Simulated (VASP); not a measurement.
Crystal: Rb3W.

```
Rb W
1.0
     5.14238    0.00000    0.00000
     0.00000    5.14238    0.00000
     0.00000    0.00000    5.14238
Rb W
3 1
Direct
  0.00000 0.50000 0.50000
  0.50000 0.00000 0.50000
  0.50000 0.50000 0.00000
  0.00000 0.00000 0.00000
```

| Quantity | Value |
| --- | --- |
| Program | VASP 6.6.1 |
| Task | relaxation of cell and atoms |
| Functional | PBE |
| Potentials or basis | VASP PAW PBE potentials, release 64 (Rb_sv, W_sv) |
| Cutoff | 600 eV |
| k mesh | 4 × 4 × 4 |
| Occupations | gaussian, width 0.1 eV |
| Spin | no spin polarisation |

At the start: pressure 4.1 GPa; volume 34.00 Å³/atom.

**Question.** Where does the relaxation end?

**Answer.** Over 4 steps the energy falls by 133.5 meV/atom and the volume is 46.76 Å³/atom (+37.5 %); space group Pm-3m (No. 221, to 0.1 Å) before and after.

Step by step:
| step | energy change (eV) | largest force (eV/Å) | pressure (GPa) | volume (Å³) |
| --- | --- | --- | --- | --- |
| 1 | 0.0000 | 0.0000 | 4.10 | 135.99 |
| 2 | -0.3376 | 0.0000 | 2.09 | 153.86 |
| 3 | -0.5260 | 0.0000 | 0.33 | 180.57 |
| 4 | -0.5342 | 0.0000 | 0.07 | 187.02 |

Final structure:
```
Rb W
1.0
     5.71872    0.00000    0.00000
     0.00000    5.71872    0.00000
     0.00000    0.00000    5.71872
Rb W
3 1
Direct
  0.00000 0.50000 0.50000
  0.50000 0.00000 0.50000
  0.50000 0.50000 0.00000
  0.00000 0.00000 0.00000
```

Caveat: the volume moved by over 15 % at a fixed basis, so the end points are rough.

The PBE cell relaxation behind this (4 atoms in its input) took 2.4 min (wall time) on one MPI rank of Intel Xeon Platinum 8488C (Sapphire Rapids). The command was `mpirun -np 1 vasp_std > vasp.out`. The host was shared with other jobs, which can slow a run.
